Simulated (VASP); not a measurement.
# Ru (Fd-3m) in VASP: a series of runs

The runs below take Ru through relaxation of cell and atoms, single point, with PBE.

Everything below comes from runs of VASP 6.6.1. Logs are shortened: lines on timing, memory, paths and dates and some standing lists are left out, and cuts for length are marked.

**1. The cell of the first run**

It takes space group Fd-3m (No. 227, cubic). The conventional cell has a = 5.451 Å, b = 5.451 Å, c = 5.451 Å, α = 90.00°, β = 90.00°, γ = 90.00°. Within 3.1 Å of Ru (site symmetry -43m) lie 4 Ru at 2.36 Å.

This isn't the form of Ru at room conditions, which is hcp.

**2. Relaxation of cell and atoms, PBE**

File INCAR:

```
  PREC = Accurate
  ENCUT = 600
  EDIFF = 1E-6
  ISMEAR = 0
  SIGMA = 0.1
  LREAL = F
  LASPH = T
  NELM = 80
  ALGO = Normal
  ISIF = 3
  LWAVE = F
  LCHARG = F
  GGA = PE
  IBRION = 2
  NSW = 80
  EDIFFG = -0.01
```

File KPOINTS:

```
Automatic mesh
0
Gamma
  14 14 14
```

File POSCAR:

```
Ru
1.0
    0.0000000000      2.7254704363      2.7254704363
    2.7254704363      0.0000000000      2.7254704363
    2.7254704363      2.7254704363      0.0000000000
Ru
2
Direct
    0.0000000000      0.0000000000      0.0000000000
    0.2500000000      0.2500000000      0.2500000000
```

Potentials or basis: VASP PAW PBE potentials, release 64 (Ru_pv).

Run with:

```sh
$ cat potpaw_PBE.64/Ru_pv/POTCAR > POTCAR
$ mpirun -np 1 vasp_std > vasp.out
```

OUTCAR:

```text
PREC = Accurate
   ENCUT = 600
   EDIFF = 1E-6
   ISMEAR = 0
   LREAL = F
   LASPH = T
   NELM = 80
   ISIF = 3
   GGA = PE
   IBRION = 2
   NSW = 80
   EDIFFG = -0.01

 ion  position               nearest neighbor table
   1  0.000  0.000  0.000-   2 2.36   2 2.36   2 2.36   2 2.36
   2  0.250  0.250  0.250-   1 2.36   1 2.36   1 2.36   1 2.36

  LATTYP: Found a face centered cubic cell.
 ALAT       =     5.4509408726

  Lattice vectors:

 A1 = (   0.0000000000,   2.7254704363,   2.7254704363)
 A2 = (   2.7254704363,   0.0000000000,   2.7254704363)
 A3 = (   2.7254704363,   2.7254704363,   0.0000000000)

Analysis of symmetry for initial positions (statically):
=====================================================================
 Subroutine PRICEL returns:
 Original cell was already a primitive cell.

 Routine SETGRP: Setting up the symmetry group for a
 face centered cubic supercell.

 Subroutine GETGRP returns: Found 48 space group operations
 (whereof 24 operations were pure point group operations)
 out of a pool of 48 trial point group operations.

The static configuration has the point symmetry T_d .
 The point group associated with its full space group is O_h .

Analysis of symmetry for dynamics (positions and initial velocities):
=====================================================================
 Subroutine PRICEL returns:
 Original cell was already a primitive cell.

 Routine SETGRP: Setting up the symmetry group for a
 face centered cubic supercell.

 Subroutine GETGRP returns: Found 48 space group operations
 (whereof 24 operations were pure point group operations)
 out of a pool of 48 trial point group operations.

The dynamic configuration has the point symmetry T_d .
 The point group associated with its full space group is O_h .

 Subroutine INISYM returns: Found 48 space group operations
 (whereof 24 operations are pure point group operations),
 and found     1 'primitive' translations

----------------------------------------------------------------------------------------

                                     Primitive cell

  volume of cell :      40.4906

  direct lattice vectors                    reciprocal lattice vectors
     0.000000000  2.725470436  2.725470436    -0.183454567  0.183454567  0.183454567
     2.725470436  0.000000000  2.725470436     0.183454567 -0.183454567  0.183454567
     2.725470436  2.725470436  0.000000000     0.183454567  0.183454567 -0.183454567

  length of vectors
     3.854397255  3.854397255  3.854397255     0.317752632  0.317752632  0.317752632

  position of ions in fractional coordinates (direct lattice)
     0.000000000  0.000000000  0.000000000
     0.250000000  0.250000000  0.250000000

  ion indices of the primitive-cell ions
   primitive index   ion index
                 1           1
                 2           2

----------------------------------------------------------------------------------------

 KPOINTS: Automatic mesh

Automatic generation of k-mesh.
 Grid dimensions read from file:
 generate k-points for:   14   14   14

 Generating k-lattice:

  Cartesian coordinates                     Fractional coordinates (reciprocal lattice)
    -0.013103898  0.013103898  0.013103898     0.071428571  0.000000000  0.000000000
     0.013103898 -0.013103898  0.013103898     0.000000000  0.071428571  0.000000000
     0.013103898  0.013103898 -0.013103898     0.000000000  0.000000000  0.071428571

  Length of vectors
     0.022696617  0.022696617  0.022696617

  Shift w.r.t. Gamma in fractional coordinates (k-lattice)
     0.000000000  0.000000000  0.000000000

 Subroutine IBZKPT returns following result:
 ===========================================

 Found    104 irreducible k-points:

 Following reciprocal coordinates:
            Coordinates               Weight
  0.000000  0.000000  0.000000      1.000000
  0.071429  0.000000  0.000000      8.000000
  0.142857  0.000000  0.000000      8.000000
  0.214286  0.000000  0.000000      8.000000
  0.285714  0.000000  0.000000      8.000000
  0.357143  0.000000  0.000000      8.000000
[... 16 lines left out ...]
  0.214286  0.142857  0.000000     24.000000
  0.285714  0.142857  0.000000     24.000000
 [... further k-points ...]
   k-points           NKPTS =    104   k-points in BZ     NKDIM =    104   number of bands    NBANDS=     18
   number of dos      NEDOS =    301   number of ions     NIONS =      2
   total plane-waves  NPLWV =  32768
   dimension x,y,z NGX =    32 NGY =   32 NGZ =   32
   dimension x,y,z NGXF=    64 NGYF=   64 NGZF=   64
   ions per type =               2
   NGX,Y,Z   is equivalent  to a cutoff of  13.80, 13.80, 13.80 a.u.
   NGXF,Y,Z  is equivalent  to a cutoff of  27.60, 27.60, 27.60 a.u.
 SYSTEM =  unknown system
   PREC   = accura    normal or accurate (medium, high low for compatibility)
   ISTART =      0    job   : 0-new  1-cont  2-samecut
   ICHARG =      2    charge: 1-file 2-atom 10-const
   ISPIN  =      1    spin polarized calculation?
   LNONCOLLINEAR =      F non collinear calculations
   LSORBIT =      F    spin-orbit coupling
   LASPH  =      T    aspherical Exc in radial PAW
   ENCUT  =  600.0 eV  44.10 Ry    6.64 a.u.   7.70  7.70  7.70*2*pi/ulx,y,z
   NELM   =     80;   NELMIN=  2; NELMDL= -5     # of ELM steps
   EDIFF  = 0.1E-05   stopping-criterion for ELM
   LREAL  =      F    real-space projection
   EDIFFG = -.1E-01   stopping-criterion for IOM
   NSW    =     80    number of steps for IOM
   IBRION =      2    ionic relax: 0-MD 1-quasi-New 2-CG
   NFREE  =      1    steps in history (QN), initial steepest desc. (CG)
   ISIF   =      3    stress and relaxation
   ISYM   =      2    0-nonsym 1-usesym 2-fastsym
   POTIM  = 0.5000    time-step for ionic-motion
   TEBEG  =    0.0;   TEEND  =   0.0 temperature during run
   PSTRESS=    0.0 pullay stress
   NELECT =      28.0000    total number of electrons
   NUPDOWN=      -1.0000    fix difference up-down
   EMIN   =  10.00;   EMAX   =-10.00  energy-range for DOS
   EFERMI =   0.00;   METHOD = LEGACY
   ISMEAR =     0;   SIGMA  =   0.10  broadening in eV -4-tet -1-fermi 0-gaus
   EFERMI_NEDOS =   21; number of points for ismear=-14 and -15
   IALGO  =     38    algorithm
   IMIX   =      4    mixing-type and parameters
     AMIX     =   0.40;   BMIX     =  1.00
     AMIX_MAG =   1.60;   BMIX_MAG =  1.00
  volume/ion in A,a.u.               =      20.25       136.62
  Fermi-wavevector in a.u.,A,eV,Ry     =   1.447692  2.735740 28.515237  2.095811
  Thomas-Fermi vector in A             =   2.565618
   LORBIT       =      0    0 simple, 1 ext, 2 COOP (PROOUT), +10 PAW based schemes
   GGA     = PE    functional components
   LHFCALC =     F    Hartree Fock is set to
   AEXX    =    0.0000 exact exchange contribution
   IVDW    =     0    specifies the selected vdW correction
   LEPSILON=     F    determine dielectric tensor
   LRPA    =     F    only Hartree local field effects (RPA)
 conjugate gradient relaxation of ions
 non-spin polarized calculation
 Gauss-broadening in eV      SIGMA  =   0.10
  energy-cutoff  :      600.00
  volume of cell :       40.49
 maximum number of plane-waves:      1369
   NGX = 15   NGY = 15   NGZ = 15

--------------------------------------- Ionic step        1  -------------------------------------------

 number of electron      28.0000002 magnetization

 Free energy of the ion-electron system (eV)
  ---------------------------------------------------
  ext. energy  EPLUGINS =         0.00000000
  ---------------------------------------------------
  free energy    TOTEN  =       -16.09586966 eV

  energy without entropy =      -16.08703478  energy(sigma->0) =      -16.09145222

------------------------ aborting loop because EDIFF is reached ----------------------------------------

  FORCE on cell =-STRESS in cart. coord.  units (eV):
  Direction    XX          YY          ZZ          XY          YZ          ZX
  --------------------------------------------------------------------------------------
  -------------------------------------------------------------------------------------
  Total        0.1301756      0.1301756      0.1301756      0.0000000     -0.0000000      0.0000000
  in kB        5.1509310      5.1509310      5.1509310      0.0000000     -0.0000000      0.0000000
  external PRESSURE =       5.1509310 kB  Pullay stress =       0.0000000 kB
[... 57 lines left out ...]
  energy  without entropy=      -16.0863166251  energy(sigma->0) =      -16.09079766

--------------------------------------- Ionic step        3  -------------------------------------------

 number of electron      28.0000002 magnetization

 Free energy of the ion-electron system (eV)
  ---------------------------------------------------
  ext. energy  EPLUGINS =         0.00000000
  ---------------------------------------------------
  free energy    TOTEN  =       -16.09608049 eV

  energy without entropy =      -16.08720260  energy(sigma->0) =      -16.09164154

 E-fermi :   6.9917     XC(G=0): -11.3283

 val. band max:        6.9640372646   @ k =  -0.4286   0.0714   0.0000
 cond. band min:       7.0058286028   @ k =   0.2857   0.1429   0.0000
 fundamental gap:      0.0417913382
 Fermi energy:         6.9916755921

 k-point     1 :       0.0000    0.0000    0.0000
  band No.  band energies     occupation
      1     -36.1257      2.00000
      2     -36.1257      2.00000
      3     -36.1257      2.00000
      4     -35.2546      2.00000
      5     -35.2546      2.00000
      6     -35.2546      2.00000
[... 10 lines left out ...]
     17       8.8425      0.00000
     18      17.9228      0.00000
[... 466 lines left out ...]
      2     -36.2089      2.00000
      3     -36.0466      2.00000
      4     -35.3398      2.00000
      5     -35.1670      2.00000
      6     -35.1650      2.00000
[... 10 lines left out ...]
     17       9.0731      0.00000
     18      14.7441      0.00000

 [... further k-points ...]

------------------------ aborting loop because EDIFF is reached ----------------------------------------

  FORCE on cell =-STRESS in cart. coord.  units (eV):
  Direction    XX          YY          ZZ          XY          YZ          ZX
  --------------------------------------------------------------------------------------
  -------------------------------------------------------------------------------------
  Total        0.0064076      0.0064076      0.0064076      0.0000000      0.0000000      0.0000000
  in kB        0.2527355      0.2527355      0.2527355      0.0000000      0.0000000      0.0000000
  external PRESSURE =       0.2527355 kB  Pullay stress =       0.0000000 kB
[... 17 lines left out ...]
  FREE ENERGIE OF THE ION-ELECTRON SYSTEM (eV)
  ---------------------------------------------------
  free  energy   TOTEN  =       -16.0960804947 eV

  energy  without entropy=      -16.0872025951  energy(sigma->0) =      -16.09164154

 reached required accuracy - stopping structural energy minimisation
```

Run time: 2.5 min. Hardware: 1 thread of Intel Xeon 8259CL, shared host; peak memory 0.23 GiB.

Results:

```
Free energy                           : -16.0961 eV
Relaxed volume                        : 20.31 Å³/atom
Relaxed cell                          : a = 3.858 Å, b = 3.858 Å, c = 3.858 Å, α = 60.00°, β = 60.00°, γ = 60.00°
Space group after relaxing (to 0.1 Å) : Fd-3m (No. 227)
Energy gained by relaxing             : 0.1 meV/atom
Ionic steps                           : 3
Pressure after relaxing               : 0.0 GPa
Band gap on the k mesh                : zero (bands 14 and 15 overlap by 0.92 eV)
```

The path:
| step | energy change (eV) | largest force (eV/Å) | pressure (GPa) | volume (Å³) |
| --- | --- | --- | --- | --- |
| 1 | 0.0000 | 0.0000 | 0.52 | 40.49 |
| 2 | 0.0006 | 0.0000 | -1.01 | 40.87 |
| 3 | -0.0002 | 0.0000 | 0.03 | 40.62 |

Final structure:
```
CELL_PARAMETERS angstrom
0.00000 2.72837 2.72837
2.72837 0.00000 2.72837
2.72837 2.72837 0.00000
ATOMIC_POSITIONS crystal
Ru 0.00000 0.00000 0.00000
Ru 0.25000 0.25000 0.25000
```

**3. Single point, PBE**

This run uses another cell than the first one, of 40.79 Å³/atom.

File INCAR:

```
PREC = Accurate ; ENCUT = 500
EDIFF = 1E-6 ; ISMEAR = 0
SIGMA = 0.1 ; LREAL = False
LASPH = True ; NELM = 120
ALGO = Normal ; ISIF = 2
LWAVE = False ; LCHARG = False
GGA = PE ; NBANDS = 21
GGA_COMPAT = False
```

File KPOINTS:

```
regular mesh
0
Gamma
  4 4 4
```

File POSCAR:

```
Ru
1.0
    0.0000000000      3.4423055673      3.4423055673
    3.4423055673      0.0000000000      3.4423055673
    3.4423055673      3.4423055673      0.0000000000
Ru
2
Direct
    0.0000000000      0.0000000000      0.0000000000
    0.2500000000      0.2500000000      0.2500000000
```

Potentials or basis: VASP PAW PBE potentials, release 64 (Ru_pv).

Run with:

```sh
$ cat potpaw_PBE.64/Ru_pv/POTCAR > POTCAR
$ mpirun -np 1 vasp_std > vasp.out
```

Run time: 12 s. Hardware: 1 thread of Intel Xeon Platinum 8259CL at 2.50GHz (Skylake/Cascade Lake), shared host; peak memory 0.19 GiB.

Results (log left out):

- Free energy: -10.8947 eV
- Pressure: -19.7 GPa
- Band gap on the k mesh: zero (bands 14 and 15 overlap by 0.27 eV)

Levels at points of the mesh, in eV from the Fermi level:
```
           k point  band 11  band 12  band 13  band 14  band 15  band 16  band 17  band 18
(0.00, 0.00, 0.00)    -1.38    -1.38    -0.19    -0.19    -0.19     0.51     0.51     8.20
(0.50, 0.00, 0.00)    -1.22    -1.22     0.00     0.00     0.41     0.41     0.62     1.21
(0.50, 0.50, 0.00)    -0.79    -0.79    -0.45    -0.45     0.52     0.52     1.67     1.67
```

Caveat: the k points lie up to 0.40 Å⁻¹ apart.

**4. Single point, PBE**

File INCAR:

```
PREC = Accurate ; ENCUT = 500
EDIFF = 1E-6 ; ISMEAR = 0
SIGMA = 0.1 ; LREAL = False
LASPH = True ; NELM = 120
ALGO = Normal ; ISIF = 2
LWAVE = False ; LCHARG = True
GGA = PE ; LELF = True
LVHAR = True ; NBANDS = 21
GGA_COMPAT = False
```

File KPOINTS:

```
regular mesh
0
Gamma
  6 6 6
```

File POSCAR:

```
Ru
1.0
    0.0000000000      2.7254704363      2.7254704363
    2.7254704363      0.0000000000      2.7254704363
    2.7254704363      2.7254704363      0.0000000000
Ru
2
Direct
    0.0000000000      0.0000000000      0.0000000000
    0.2500000000      0.2500000000      0.2500000000
```

Run with:

```sh
$ cat potpaw_PBE.64/Ru_pv/POTCAR > POTCAR
$ mpirun -np 1 vasp_std > vasp.out
```

Wall time 11 s (1 thread of Intel Xeon Platinum 8259CL at 2.50GHz (Skylake/Cascade Lake), shared host); peak memory 0.15 GiB.

Results (log left out):

```
Free energy            : -16.0862 eV
Pressure               : 0.6 GPa
Band gap on the k mesh : zero (bands 14 and 15 overlap by 0.73 eV)
```

Levels at points of the mesh, in eV from the Fermi level:
```tsv
k point	band 12	band 13	band 14	band 15	band 16	band 17
(0.00, 0.00, 0.00)	-3.18	-0.45	-0.45	-0.45	1.86	1.86
(0.50, 0.00, 0.00)	-3.17	-0.35	0.24	0.24	1.41	1.41
(0.50, 0.50, 0.00)	-1.37	-1.24	-1.24	1.70	1.70	3.38
```

[end of part 1 of 2]
